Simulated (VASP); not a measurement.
# Ti5Si (R32) in VASP: notebook

Runs on Ti5Si. Level: PBEsol. Tasks: single point, relaxation of shape and atoms at fixed volume.

All numbers are computed with VASP 6.6.1; they aren't measurements. Logs are shortened: lines on timing, memory, paths and dates and some standing lists are left out, and cuts for length are marked.

## 1. The cell of the first run

It takes space group R32 (No. 155, trigonal). Conventional cell: a = 5.035 Å, b = 5.035 Å, c = 13.298 Å, α = 90.00°, β = 90.00°, γ = 120.00°. Within 3.7 Å of Ti (site symmetry 3) lie 12 Ti at 2.83 to 3.65 Å and 3 Si at 2.91 Å. Ti (site symmetry 2) has 10 Ti at 2.67 to 3.46 Å and 2 Si at 2.70 Å within 3.5 Å. Si (site symmetry 32) has 12 Ti at 2.70 to 2.91 Å within 3.6 Å.

## 2. Single point, PBEsol (16.22 Å³/atom)

The input, INCAR:

```
PREC = Accurate ; ENCUT = 550
EDIFF = 1E-6 ; ISMEAR = 0
SIGMA = 0.1 ; LREAL = False
LASPH = True ; NELM = 120
ALGO = Normal ; ISIF = 2
LWAVE = False ; LCHARG = False
GGA = PS ; NBANDS = 41
GGA_COMPAT = False ; KPAR = 8
```

The input, KPOINTS:

```
Automatic mesh
0
Gamma
  12 12 12
```

The input, POSCAR:

```
Ti5Si
1.0
    2.5172514425      1.4533357979      4.4326478419
   -2.5172514425      1.4533357979      4.4326478419
    0.0000000000     -2.9066715958      4.4326478419
Ti Si
5 1
Direct
    0.1513292090      0.1513292090      0.1513292090
    0.6036798056      0.3963201944      0.0000000000
    0.0000000000      0.6036798056      0.3963201944
    0.8486707910      0.8486707910      0.8486707910
    0.3963201944      0.0000000000      0.6036798056
    0.5000000000      0.5000000000      0.5000000000
```

Potentials or basis: VASP PAW PBE potentials, release 64 (Ti_sv, Si).

The run is started by

```console
$ cat potpaw_PBE.64/Ti_sv/POTCAR potpaw_PBE.64/Si/POTCAR > POTCAR
$ mpirun -np 8 vasp_std > vasp.out
```

OUTCAR:

```text
PREC = Accurate
   ENCUT = 550
   EDIFF = 1E-6
   ISMEAR = 0
   LREAL = False
   LASPH = True
   NELM = 120
   ISIF = 2
   GGA = PS

 ion  position               nearest neighbor table
   1  0.151  0.151  0.151-   5 2.83   3 2.83   2 2.83   2 2.87   5 2.87   3 2.87   6 2.91   6 2.91
                             6 2.91
   2  0.604  0.396  0.000-   5 2.67   3 2.67   5 2.67   3 2.67   6 2.70   6 2.70   4 2.83   1 2.83
                             4 2.87   1 2.87
   3  0.000  0.604  0.396-   2 2.67   2 2.67   5 2.67   5 2.67   6 2.70   6 2.70   4 2.83   1 2.83
                             4 2.87   1 2.87
   4  0.849  0.849  0.849-   5 2.83   3 2.83   2 2.83   2 2.87   3 2.87   5 2.87   6 2.91   6 2.91
                             6 2.91
   5  0.396  0.000  0.604-   2 2.67   2 2.67   3 2.67   3 2.67   6 2.70   6 2.70   1 2.83   4 2.83
                             1 2.87   4 2.87
   6  0.500  0.500  0.500-   2 2.70   2 2.70   3 2.70   5 2.70   5 2.70   3 2.70   1 2.91   4 2.91
                             4 2.91   1 2.91   1 2.91   4 2.91

  LATTYP: Found a trigonal (rhomboedric) cell.
 ALAT       =     5.3006703969
 COS(alpha) =     0.5489532142

  Lattice vectors:

 A1 = (   2.5172514425,   1.4533357979,   4.4326478419)
 A2 = (  -2.5172514425,   1.4533357979,   4.4326478419)
 A3 = (   0.0000000000,  -2.9066715958,   4.4326478419)

Analysis of symmetry for initial positions (statically):
=====================================================================
 Subroutine PRICEL returns:
 Original cell was already a primitive cell.

 Routine SETGRP: Setting up the symmetry group for a
 trigonal (rhombohedral) supercell.

 Subroutine GETGRP returns: Found  6 space group operations
 (whereof  6 operations were pure point group operations)
 out of a pool of 12 trial point group operations.

The static configuration has the point symmetry D_3 .

Analysis of symmetry for dynamics (positions and initial velocities):
=====================================================================
 Subroutine PRICEL returns:
 Original cell was already a primitive cell.

 Routine SETGRP: Setting up the symmetry group for a
 trigonal (rhombohedral) supercell.

 Subroutine GETGRP returns: Found  6 space group operations
 (whereof  6 operations were pure point group operations)
 out of a pool of 12 trial point group operations.

The dynamic configuration has the point symmetry D_3 .

 Subroutine INISYM returns: Found  6 space group operations
 (whereof  6 operations are pure point group operations),
 and found     1 'primitive' translations

----------------------------------------------------------------------------------------

                                     Primitive cell

  volume of cell :      97.2987

  direct lattice vectors                    reciprocal lattice vectors
     2.517251443  1.453335798  4.432647842     0.198629343  0.114678705  0.075199597
    -2.517251443  1.453335798  4.432647842    -0.198629343  0.114678705  0.075199597
     0.000000000 -2.906671596  4.432647842     0.000000000 -0.229357409  0.075199597

  length of vectors
     5.300670397  5.300670397  5.300670397     0.241370671  0.241370671  0.241370671

  position of ions in fractional coordinates (direct lattice)
     0.151329209  0.151329209  0.151329209
     0.603679806  0.396320194  0.000000000
     0.000000000  0.603679806  0.396320194
     0.848670791  0.848670791  0.848670791
     0.396320194  0.000000000  0.603679806
     0.500000000  0.500000000  0.500000000

  ion indices of the primitive-cell ions
   primitive index   ion index
                 1           1
                 2           2
                 3           3
                 4           4
                 5           5
                 6           6

----------------------------------------------------------------------------------------

 KPOINTS: Automatic mesh

Automatic generation of k-mesh.
 Grid dimensions read from file:
 generate k-points for:   12   12   12

 Generating k-lattice:

  Cartesian coordinates                     Fractional coordinates (reciprocal lattice)
     0.016552445  0.009556559  0.006266633     0.083333333  0.000000000 -0.000000000
    -0.016552445  0.009556559  0.006266633     0.000000000  0.083333333 -0.000000000
     0.000000000 -0.019113117  0.006266633    -0.000000000 -0.000000000  0.083333333

  Length of vectors
     0.020114223  0.020114223  0.020114223

  Shift w.r.t. Gamma in fractional coordinates (k-lattice)
     0.000000000  0.000000000  0.000000000

 Subroutine IBZKPT returns following result:
 ===========================================

 Found    189 irreducible k-points:

 Following reciprocal coordinates:
            Coordinates               Weight
  0.000000  0.000000  0.000000      1.000000
  0.083333 -0.000000  0.000000      6.000000
  0.166667 -0.000000  0.000000      6.000000
  0.250000 -0.000000  0.000000      6.000000
  0.333333 -0.000000  0.000000      6.000000
  0.416667 -0.000000  0.000000      6.000000
[... 16 lines left out ...]
  0.500000  0.166667  0.000000     12.000000
 -0.416667  0.166667 -0.000000     12.000000
 [... further k-points ...]
   k-points           NKPTS =    189   k-points in BZ     NKDIM =    189   number of bands    NBANDS=     41
   number of dos      NEDOS =    301   number of ions     NIONS =      6
   total plane-waves  NPLWV =  74088
   dimension x,y,z NGX =    42 NGY =   42 NGZ =   42
   dimension x,y,z NGXF=    84 NGYF=   84 NGZF=   84
   ions per type =               5   1
   NGX,Y,Z   is equivalent  to a cutoff of  13.17, 13.17, 13.17 a.u.
   NGXF,Y,Z  is equivalent  to a cutoff of  26.35, 26.35, 26.35 a.u.
 SYSTEM =  unknown system
   PREC   = accura    normal or accurate (medium, high low for compatibility)
   ISTART =      0    job   : 0-new  1-cont  2-samecut
   ICHARG =      2    charge: 1-file 2-atom 10-const
   ISPIN  =      1    spin polarized calculation?
   LNONCOLLINEAR =      F non collinear calculations
   LSORBIT =      F    spin-orbit coupling
   LASPH  =      T    aspherical Exc in radial PAW
   ENCUT  =  550.0 eV  40.42 Ry    6.36 a.u.  10.14 10.14 10.14*2*pi/ulx,y,z
   NELM   =    120;   NELMIN=  2; NELMDL= -5     # of ELM steps
   EDIFF  = 0.1E-05   stopping-criterion for ELM
   LREAL  =      F    real-space projection
   EDIFFG = 0.1E-04   stopping-criterion for IOM
   NSW    =      0    number of steps for IOM
   IBRION =     -1    ionic relax: 0-MD 1-quasi-New 2-CG
   NFREE  =      0    steps in history (QN), initial steepest desc. (CG)
   ISIF   =      2    stress and relaxation
   ISYM   =      2    0-nonsym 1-usesym 2-fastsym
   POTIM  = 0.5000    time-step for ionic-motion
   TEBEG  =    0.0;   TEEND  =   0.0 temperature during run
   PSTRESS=    0.0 pullay stress
   NELECT =      64.0000    total number of electrons
   NUPDOWN=      -1.0000    fix difference up-down
   EMIN   =  10.00;   EMAX   =-10.00  energy-range for DOS
   EFERMI =   0.00;   METHOD = LEGACY
   ISMEAR =     0;   SIGMA  =   0.10  broadening in eV -4-tet -1-fermi 0-gaus
   EFERMI_NEDOS =   21; number of points for ismear=-14 and -15
   IALGO  =     38    algorithm
   IMIX   =      4    mixing-type and parameters
     AMIX     =   0.40;   BMIX     =  1.00
     AMIX_MAG =   1.60;   BMIX_MAG =  1.00
  volume/ion in A,a.u.               =      16.22       109.43
  Fermi-wavevector in a.u.,A,eV,Ry     =   1.423746  2.690490 27.579720  2.027052
  Thomas-Fermi vector in A             =   2.544311
   LORBIT       =      0    0 simple, 1 ext, 2 COOP (PROOUT), +10 PAW based schemes
   GGA     = PS    functional components
   LHFCALC =     F    Hartree Fock is set to
   AEXX    =    0.0000 exact exchange contribution
   IVDW    =     0    specifies the selected vdW correction
   LEPSILON=     F    determine dielectric tensor
   LRPA    =     F    only Hartree local field effects (RPA)
 non-spin polarized calculation
 Gauss-broadening in eV      SIGMA  =   0.10
  energy-cutoff  :      550.00
  volume of cell :       97.30
 maximum number of plane-waves:      2908
 NGX is ok and might be reduce to    42

 number of electron      63.9999998 magnetization

 Free energy of the ion-electron system (eV)
  ---------------------------------------------------
  ext. energy  EPLUGINS =         0.00000000
  ---------------------------------------------------
  free energy    TOTEN  =       -49.40304009 eV

  energy without entropy =      -49.37712230  energy(sigma->0) =      -49.39008119

 E-fermi :   8.7195     XC(G=0): -11.7561

 val. band max:        8.7157928860   @ k =  -0.2500  -0.2500   0.1667
 cond. band min:       8.7213841489   @ k =   0.5000   0.5000   0.0833
 fundamental gap:      0.0055912630
 Fermi energy:         8.7194734040

 k-point     1 :       0.0000    0.0000    0.0000
  band No.  band energies     occupation
      1     -47.8004      2.00000
      2     -47.7233      2.00000
      3     -47.5862      2.00000
      4     -47.4451      2.00000
      5     -47.4451      2.00000
      6     -24.4025      2.00000
[... 33 lines left out ...]
     40      10.4882      0.00000
     41      10.5198      0.00000

 k-point     2 :       0.0833   -0.0000    0.0000
  band No.  band energies     occupation
      1     -47.7988      2.00000
      2     -47.7241      2.00000
      3     -47.5847      2.00000
      4     -47.4475      2.00000
      5     -47.4451      2.00000
      6     -24.4003      2.00000
[... 33 lines left out ...]
     40      10.4558      0.00000
     41      10.5992      0.00000

 k-point     3 :       0.1667   -0.0000    0.0000
  band No.  band energies     occupation
      1     -47.7942      2.00000
      2     -47.7268      2.00000
      3     -47.5800      2.00000
      4     -47.4544      2.00000
      5     -47.4452      2.00000
      6     -24.3951      2.00000
[... 875 lines left out ...]
      2     -47.7444      2.00000
      3     -47.5489      2.00000
      4     -47.4963      2.00000
      5     -47.4452      2.00000
      6     -24.3760      2.00000
[... 33 lines left out ...]
     40      10.4634      0.00000
     41      10.6773      0.00000

 k-point    24 :      -0.4167    0.1667   -0.0000
  band No.  band energies     occupation
      1     -47.7647      2.00000
      2     -47.7469      2.00000
      3     -47.5423      2.00000
      4     -47.5028      2.00000
      5     -47.4453      2.00000
      6     -24.3725      2.00000
[... 33 lines left out ...]
     40      10.4876      0.00000
     41      10.6957      0.00000

 [... further k-points ...]

------------------------ aborting loop because EDIFF is reached ----------------------------------------

  FORCE on cell =-STRESS in cart. coord.  units (eV):
  Direction    XX          YY          ZZ          XY          YZ          ZX
  --------------------------------------------------------------------------------------
  -------------------------------------------------------------------------------------
  Total       -2.2518861     -2.2518861     -2.2773821      0.0000000     -0.0000000      0.0000000
  in kB      -37.0808739    -37.0808739    -37.5007057      0.0000000     -0.0000000      0.0000000
  external PRESSURE =     -37.2208178 kB  Pullay stress =       0.0000000 kB

 VOLUME and BASIS-vectors are now :
 -----------------------------------------------------------------------------
  energy-cutoff  :      550.00
  volume of cell :       97.30
      direct lattice vectors                 reciprocal lattice vectors
     2.517251443  1.453335798  4.432647842     0.198629343  0.114678705  0.075199597
    -2.517251443  1.453335798  4.432647842    -0.198629343  0.114678705  0.075199597
     0.000000000 -2.906671596  4.432647842     0.000000000 -0.229357409  0.075199597

 POSITION                                       TOTAL-FORCE (eV/Angst)
 -----------------------------------------------------------------------------------
      0.00000      0.00000      2.01237         0.000000     -0.000000     -0.003861
      0.52198      1.45334      4.43265         0.002852     -0.000000     -0.000000
     -1.51961     -0.27462      4.43265        -0.001426      0.002469     -0.000000
      0.00000      0.00000     11.28558         0.000000     -0.000000      0.003861
      0.99764     -1.17871      4.43265        -0.001426     -0.002469     -0.000000
      0.00000      0.00000      6.64897        -0.000000     -0.000000     -0.000000
 -----------------------------------------------------------------------------------
    total drift:                               -0.000000     -0.000000     -0.000000

  FREE ENERGIE OF THE ION-ELECTRON SYSTEM (eV)
  ---------------------------------------------------
  free  energy   TOTEN  =       -49.4030400916 eV

  energy  without entropy=      -49.3771222971  energy(sigma->0) =      -49.39008119
```

Wall time 2.9 min (8 MPI ranks of Intel Xeon Platinum 8259CL at 2.50GHz (Skylake/Cascade Lake), shared host); peak memory 0.73 GiB.

What came out:

- Free energy: -49.4030 eV
- Pressure: -3.7 GPa
- Largest force: 0.004 eV/Å
- Band gap on the k mesh: zero (bands 32 and 33 overlap by 0.60 eV)

Forces on the atoms (eV/Å):
```
Ti   0.000  0.000 -0.004
Ti   0.003  0.000  0.000
Ti  -0.001  0.002  0.000
Ti   0.000  0.000  0.004
Ti  -0.001 -0.002  0.000
Si   0.000  0.000  0.000
```

Levels at points of the mesh, in eV from the Fermi level:
| k point | band 28 | band 29 | band 30 | band 31 | band 32 | band 33 | band 34 | band 35 | band 36 | band 37 |
| --- | --- | --- | --- | --- | --- | --- | --- | --- | --- | --- |
| (0.00, 0.00, 0.00) | -1.09 | -0.90 | -0.90 | -0.74 | -0.08 | -0.06 | -0.06 | 1.05 | 1.05 | 1.44 |
| (0.50, 0.00, 0.00) | -1.56 | -1.10 | -0.75 | -0.52 | 0.37 | 0.54 | 0.59 | 0.73 | 0.75 | 1.10 |
| (0.50, 0.50, 0.00) | -1.46 | -1.32 | -0.57 | -0.36 | -0.10 | -0.07 | 0.65 | 0.72 | 1.01 | 1.41 |
| (0.50, 0.50, 0.50) | -1.45 | -0.78 | -0.57 | -0.57 | -0.17 | 0.26 | 0.26 | 0.88 | 1.30 | 1.30 |

Caveat: the cell stands under tension; the PAW data sets were made with another functional, which shifts forces and pressure a little.

## 3. Relaxation of shape and atoms at fixed volume, PBEsol (16.22 Å³/atom)

The input, INCAR:

```
SYSTEM = Ti5Si
ALGO = Fast
EDIFF = 1E-6
EDIFFG = -0.01
ENCUT = 600
GGA = PS
IBRION = 2
ISIF = 4
ISMEAR = 0
KPAR = 4
LASPH = .TRUE.
LCHARG = .FALSE.
LREAL = .FALSE.
LWAVE = .FALSE.
NELM = 60
NSW = 50
PREC = Accurate
SIGMA = 0.1
```

The input, KPOINTS:

```
k-points
0
G
  12 12 12
  0 0 0
```

The input, POSCAR:

```
Ti5Si
1.0
    2.5144206369      1.4517014316      4.4426342596
   -2.5144206369      1.4517014316      4.4426342596
    0.0000000000     -2.9034028632      4.4426342596
Ti Si
5 1
Direct
    0.1512178645      0.1512178645      0.1512178645
    0.6046246916      0.3953753084      0.0000000000
    0.0000000000      0.6046246916      0.3953753084
    0.8487821355      0.8487821355      0.8487821355
    0.3953753084      0.0000000000      0.6046246916
    0.5000000000      0.5000000000      0.5000000000
```

Potentials or basis: VASP PAW PBE potentials, release 64 (Ti_sv, Si).

The run is started by

```console
$ cat potpaw_PBE.64/Ti_sv/POTCAR potpaw_PBE.64/Si/POTCAR > POTCAR
$ mpirun -np 4 vasp_std > vasp.out
```

Wall time 55 min (4 MPI ranks of Oxide Virtual Turin-like, shared host); peak memory 0.74 GiB.

It converged, with:

```
Free energy                  : -49.4031 eV
Energy gained by relaxing    : 0.1 meV/atom
Ionic steps                  : 3
Pressure after relaxing      : -3.8 GPa
Largest force after relaxing : 0.010 eV/Å
Band gap on the k mesh       : zero (bands 32 and 33 overlap by 0.60 eV)
```

Forces in eV/Å, atoms in the order of the input:
```
Ti   0.000  0.000 -0.005
Ti  -0.010  0.000  0.000
Ti   0.005 -0.009  0.000
Ti   0.000  0.000  0.005
Ti   0.005  0.009  0.000
Si   0.000  0.000  0.000
```

The path:
```tsv
step	energy change (eV)	largest force (eV/Å)	pressure (GPa)	volume (Å³)
1	0.0000	0.0468	-3.83	97.30
2	-0.0006	0.0159	-3.77	97.30
3	-0.0006	0.0098	-3.77	97.30
```

Final structure:
```cif
data_structure
_symmetry_space_group_name_H-M 'P 1'
_symmetry_Int_Tables_number 1
_cell_length_a 5.3013
_cell_length_b 5.3013
_cell_length_c 5.3013
_cell_angle_alpha 56.691
_cell_angle_beta 56.691
_cell_angle_gamma 56.691
_cell_volume 97.30
loop_
_atom_site_label
_atom_site_type_symbol
_atom_site_fract_x
_atom_site_fract_y
_atom_site_fract_z
_atom_site_occupancy
Ti1 Ti 0.15142 0.15142 0.15142 1
Ti2 Ti 0.60419 0.39581 0.00000 1
Ti3 Ti 0.00000 0.60419 0.39581 1
Ti4 Ti 0.84858 0.84858 0.84858 1
Ti5 Ti 0.39581 0.00000 0.60419 1
Si1 Si 0.50000 0.50000 0.50000 1
```

Levels at points of the mesh, in eV from the Fermi level:
```tsv
k point	band 30	band 31	band 32	band 33	band 34	band 35
(0.00, 0.00, 0.00)	-0.90	-0.74	-0.09	-0.05	-0.05	1.06
(0.50, 0.00, 0.00)	-0.75	-0.52	0.37	0.55	0.59	0.73
(0.50, 0.50, 0.00)	-0.57	-0.36	-0.10	-0.07	0.65	0.72
(0.50, 0.50, 0.50)	-0.57	-0.57	-0.17	0.26	0.26	0.88
```

Caveat: the PAW data sets were made with another functional, which shifts forces and pressure a little.
